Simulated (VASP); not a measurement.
# AlNi2 (P1) in VASP: a series of runs, part 2 of 2

VASP 6.6.1.

### 4 Single point, r2SCAN

Contents of POSCAR:

```
AlNi2
1.0
    3.8833997290      0.0035951518      0.0418942255
   -1.9385863717      3.3884637583     -0.0471705976
    0.0517010489     -0.0373684394      4.8005580549
Al Ni
2 4
Direct
    0.2941537104      0.6632884256      0.2007235568
    0.6449110229      0.3381219655      0.7998074840
    0.3446027989      0.6667203775      0.6613333698
    0.6806524236      0.3508336496      0.3190820269
    0.0036351624      0.0115259456      0.5067817283
   -0.0113019179     -0.0137502413      0.0178130097
```

Contents of INCAR.step1:

```
PREC = Accurate ; ENCUT = 520
ISMEAR = 0 ; SIGMA = 0.1
LREAL = False ; LASPH = True
NELM = 60 ; NBANDS = 32
GGA = PE ; ALGO = Normal
EDIFF = 1E-4 ; LWAVE = True
LCHARG = False
```

Contents of INCAR.step2:

```
PREC = Accurate ; ENCUT = 520
EDIFF = 1E-7 ; ISMEAR = 0
SIGMA = 0.1 ; LREAL = False
LASPH = True ; NELM = 60
ALGO = Normal ; ISIF = 2
LWAVE = False ; LCHARG = False
METAGGA = R2SCAN ; LMIXTAU = True
NBANDS = 32 ; ISTART = 1
```

Contents of KPOINTS:

```
Automatic mesh
0
Gamma
  4 4 2
```

The run is started by

```bash
$ cat potpaw_PBE.64/Al/POTCAR potpaw_PBE.64/Ni/POTCAR > POTCAR
$ cp INCAR.step1 INCAR
$ mpirun -np 1 vasp_std > vasp.out
$ cp INCAR.step2 INCAR
$ mpirun -np 1 vasp_std > vasp.out
```

It took 5.5 min on 1 thread of Intel Xeon Platinum 8259CL at 2.50GHz (Skylake/Cascade Lake), shared host; peak memory 0.19 GiB.

The run converged. Its results:

| Property | Result |
| --- | --- |
| Free energy | -63.5684 eV |
| Pressure | 17.5 GPa |
| Largest force | 2.690 eV/Å |
| Band gap on the k mesh | zero (band 23 reaches 14.97 eV, above the bottom of band 24 at 10.39 eV) |

Forces in eV/Å, atoms in the order of the input:
```
Al   2.122  0.633 -1.527
Al   1.083 -0.407  0.958
Ni  -1.052  0.458  1.349
Ni  -1.585 -0.963 -0.177
Ni   0.110 -0.170  0.240
Ni  -0.677  0.448 -0.843
```

Stress tensor (GPa, compression positive):
```
18.28  2.58 -0.13
 2.58 16.92 -1.09
-0.13 -1.09 17.24
```

Levels at points of the mesh, in eV from the Fermi level:
| k point | band 21 | band 22 | band 23 | band 24 | band 25 | band 26 |
| --- | --- | --- | --- | --- | --- | --- |
| (0.00, 0.00, 0.00) | -0.88 | -0.82 | 0.56 | 3.11 | 3.33 | 4.00 |
| (0.50, 0.00, 0.00) | -1.01 | -0.89 | -0.80 | -0.53 | 1.02 | 1.76 |
| (0.00, 0.50, 0.00) | -1.00 | -0.86 | -0.78 | -0.52 | 0.83 | 1.83 |
| (0.50, 0.50, 0.00) | -1.03 | -0.98 | -0.89 | -0.54 | 1.27 | 2.03 |
| (0.00, 0.00, 0.50) | -0.98 | -0.93 | 4.03 | 4.06 | 4.20 | 4.57 |
| (0.50, 0.00, 0.50) | -1.02 | -0.93 | -0.59 | -0.43 | 1.38 | 1.91 |
| (0.00, 0.50, 0.50) | -1.04 | -0.88 | -0.55 | -0.44 | 1.48 | 1.95 |
| (0.50, 0.50, 0.50) | -1.06 | -1.03 | -0.60 | -0.29 | 1.38 | 1.88 |

Caveat: the k points lie up to 0.65 Å⁻¹ apart; the PAW data sets were made with another functional, which shifts forces and pressure a little. Spin polarisation is off, so any magnetic state and its effect on volume and gap are missing.

### 5 Single point, r2SCAN

POSCAR is that of step 4.

Contents of INCAR.step1:

```
SYSTEM = AlNi2
PREC     = Accurate       ! precision mode
ENCUT    = 520            ! plane-wave cutoff, eV
ISMEAR   = 0              ! smearing method
SIGMA    = 0.1            ! smearing width, eV
LREAL    = .FALSE.        ! projectors in reciprocal space
LASPH    = .TRUE.         ! aspherical terms in the spheres
NELM     = 100            ! most SCF steps
NBANDS   = 32             ! bands
GGA      = PE             ! functional
ALGO     = Normal         ! electronic algorithm
EDIFF    = 1E-4           ! SCF threshold, eV
LWAVE    = .TRUE.         ! write WAVECAR
LCHARG   = .FALSE.        ! write CHGCAR
```

Contents of INCAR.step2:

```
SYSTEM = AlNi2
PREC     = Accurate       ! precision mode
ENCUT    = 520            ! plane-wave cutoff, eV
EDIFF    = 1E-7           ! SCF threshold, eV
ISMEAR   = 0              ! smearing method
SIGMA    = 0.1            ! smearing width, eV
LREAL    = .FALSE.        ! projectors in reciprocal space
LASPH    = .TRUE.         ! aspherical terms in the spheres
NELM     = 100            ! most SCF steps
ALGO     = Normal         ! electronic algorithm
ISIF     = 2              ! what is computed and relaxed
LWAVE    = .FALSE.        ! write WAVECAR
LCHARG   = .TRUE.         ! write CHGCAR
METAGGA  = R2SCAN         ! meta-GGA
LMIXTAU  = .TRUE.       
LELF     = .TRUE.         ! ELF
LVHAR    = .TRUE.       
NBANDS   = 32             ! bands
ISTART   = 1
```

Contents of KPOINTS:

```
Automatic mesh
0
G
  4 4 4
  0 0 0
```

Potentials or basis: VASP PAW PBE potentials, release 64 (Al, Ni).

The run is started by

```bash
$ cat potpaw_PBE.64/Al/POTCAR potpaw_PBE.64/Ni/POTCAR > POTCAR
$ cp INCAR.step1 INCAR
$ mpirun -np 1 vasp_std > vasp.out
$ cp INCAR.step2 INCAR
$ mpirun -np 1 vasp_std > vasp.out
```

OUTCAR:

```text
SYSTEM = AlNi2
   PREC = Accurate
   ENCUT = 520
   EDIFF = 1E-7
   ISMEAR = 0
   LREAL = .FALSE.
   LASPH = .TRUE.
   NELM = 100
   ISIF = 2
   METAGGA = R2SCAN
   ISTART = 1

 ion  position               nearest neighbor table
   1  0.294  0.663  0.201-   4 2.14   3 2.22   6 2.31   4 2.40   4 2.44   6 2.45   6 2.49   5 2.58
                             3 2.59   5 2.68   5 2.82   2 2.93   2 2.94   2 3.01
   2  0.645  0.338  0.800-   3 2.24   4 2.31   3 2.36   6 2.42   6 2.44   3 2.44   4 2.50   6 2.59
                             5 2.59   5 2.67   5 2.70   1 2.93   1 2.94   1 3.01
   3  0.345  0.667  0.661-   1 2.22   2 2.24   5 2.33   5 2.34   2 2.36   5 2.44   2 2.44   1 2.59
                             4 2.71   6 2.78   4 2.79   6 2.81   4 2.86   6 2.89
   4  0.681  0.351  0.319-   1 2.14   2 2.31   1 2.40   5 2.40   5 2.43   1 2.44   5 2.45   2 2.50
                             6 2.61   6 2.66   3 2.71   6 2.76   3 2.79   3 2.86
   5  0.004  0.012  0.507-   3 2.33   3 2.34   6 2.35   4 2.40   4 2.43   3 2.44   4 2.45   6 2.46
                             1 2.58   2 2.59   2 2.67   1 2.68   2 2.70   1 2.82
   6  0.989  0.986  0.018-   1 2.31   5 2.35   2 2.42   2 2.44   1 2.45   5 2.46   1 2.49   2 2.59
                             4 2.61   4 2.66   4 2.76   3 2.78   3 2.81   3 2.89

  LATTYP: Found a triclinic cell.
 ALAT       =     3.9100371462
 B/A-ratio  =     2.3439621663
 C/A-ratio  =     2.9858073912
[... 196 lines left out ...]
 cond. band min:      10.8945589895   @ k =  -0.2500   0.2500  -0.0000
 fundamental gap:      0.0302215681
 Fermi energy:        10.8926296410

 k-point     1 :       0.0000    0.0000    0.0000
  band No.  band energies     occupation
      1      -0.7630      2.00000
      2       4.9775      2.00000
      3       5.1291      2.00000
      4       6.3304      2.00000
      5       6.4078      2.00000
      6       7.0760      2.00000
[... 829 lines left out ...]
     31      19.2588      0.00000
     32      19.9964      0.00000

 [... further k-points ...]
[... 5 lines left out ...]
  --------------------------------------------------------------------------------------
  -------------------------------------------------------------------------------------
  Total        6.9852354      6.6482101      6.9105571      0.9813648     -0.4242432     -0.1325443
  in kB      177.1053500    168.5603301    175.2119393     24.8817601    -10.7563644     -3.3605599
  external PRESSURE =     173.6258731 kB  Pullay stress =       0.0000000 kB

 VOLUME and BASIS-vectors are now :
 -----------------------------------------------------------------------------
  energy-cutoff  :      520.00
  volume of cell :       63.19
      direct lattice vectors                 reciprocal lattice vectors
     3.883399729  0.003595152  0.041894225     0.257387564  0.147232304 -0.001625929
    -1.938586372  3.388463758 -0.047170598    -0.000297891  0.294980571  0.002299392
     0.051701049 -0.037368439  4.800558055    -0.002249135  0.001613610  0.208345898

 POSITION                                       TOTAL-FORCE (eV/Angst)
 -----------------------------------------------------------------------------------
     -0.13315      2.24109      0.94462         2.112903      0.654391     -1.473799
      1.89032      1.11815      3.85059         1.094849     -0.415019      0.910651
      0.07993      2.23568      3.15776        -1.043527      0.474518      1.458093
      1.97962      1.17931      1.54374        -1.600035     -0.968437     -0.278446
      0.01797      0.02013      2.43244         0.093773     -0.181653      0.196311
      1.92850      3.34476      0.08041        -0.657963      0.436200     -0.812810
 -----------------------------------------------------------------------------------
    total drift:                               -0.002334     -0.000102      0.004661

  FREE ENERGIE OF THE ION-ELECTRON SYSTEM (eV)
  ---------------------------------------------------
  free  energy   TOTEN  =       -63.6428882442 eV

  energy  without entropy=      -63.6263066056  energy(sigma->0) =      -63.63459742
```

OUTCAR.step1:

```text
SYSTEM = AlNi2
   PREC = Accurate
   ENCUT = 520
   ISMEAR = 0
   LREAL = .FALSE.
   LASPH = .TRUE.
[... 1088 lines left out ...]
      1.97962      1.17931      1.54374        -1.600488     -0.980840     -0.349698
      0.01797      0.02013      2.43244         0.105324     -0.174246      0.227036
      1.92850      3.34476      0.08041        -0.668561      0.431047     -0.833282
 -----------------------------------------------------------------------------------
    total drift:                               -0.001408      0.000140     -0.000158

  FREE ENERGIE OF THE ION-ELECTRON SYSTEM (eV)
  ---------------------------------------------------
  free  energy   TOTEN  =       -31.5483009146 eV

  energy  without entropy=      -31.5310245303  energy(sigma->0) =      -31.53966272
```

Wall time 9.7 min (1 thread of Intel Xeon Platinum 8259CL at 2.50GHz (Skylake/Cascade Lake), shared host); peak memory 0.21 GiB.

What came out:

- Free energy: -63.6429 eV
- Pressure: 17.4 GPa
- Largest force: 2.658 eV/Å
- Band gap on the k mesh: zero (band 23 reaches 14.98 eV, above the bottom of band 24 at 10.46 eV)

Forces on the atoms (eV/Å):
```
Al   2.113  0.654 -1.474
Al   1.095 -0.415  0.911
Ni  -1.044  0.475  1.458
Ni  -1.600 -0.968 -0.278
Ni   0.094 -0.182  0.196
Ni  -0.658  0.436 -0.813
```

Stress tensor (GPa, compression positive):
```
17.71  2.49 -0.34
 2.49 16.86 -1.08
-0.34 -1.08 17.52
```

Caveat: the k points lie up to 0.47 Å⁻¹ apart; the PAW data sets were made with another functional, which shifts forces and pressure a little.

### 6 Summary

| k mesh | gap on the mesh (eV) | pressure (GPa) | largest force (eV/Å) |
| --- | --- | --- | --- |
| 1 × 1 × 1 | 1.01 | 19.3 | 2.77 |
| 2 × 2 × 2 | none | 15.0 | 2.65 |
| 4 × 4 × 2 | none | 17.5 | 2.69 |
| 4 × 4 × 4 | none | 17.4 | 2.66 |

Alike in all rows: task single point; level r2SCAN; potentials or basis VASP PAW PBE potentials, release 64 (Al, Ni); no spin polarisation; cell as given; cutoff (eV) 520; smearing gaussian 0.1 eV.

Caveats: all runs use coarse meshes; the PAW data sets were made with another functional, which shifts forces and pressure a little.

Absolute energies hang on the potentials; compare differences alone.
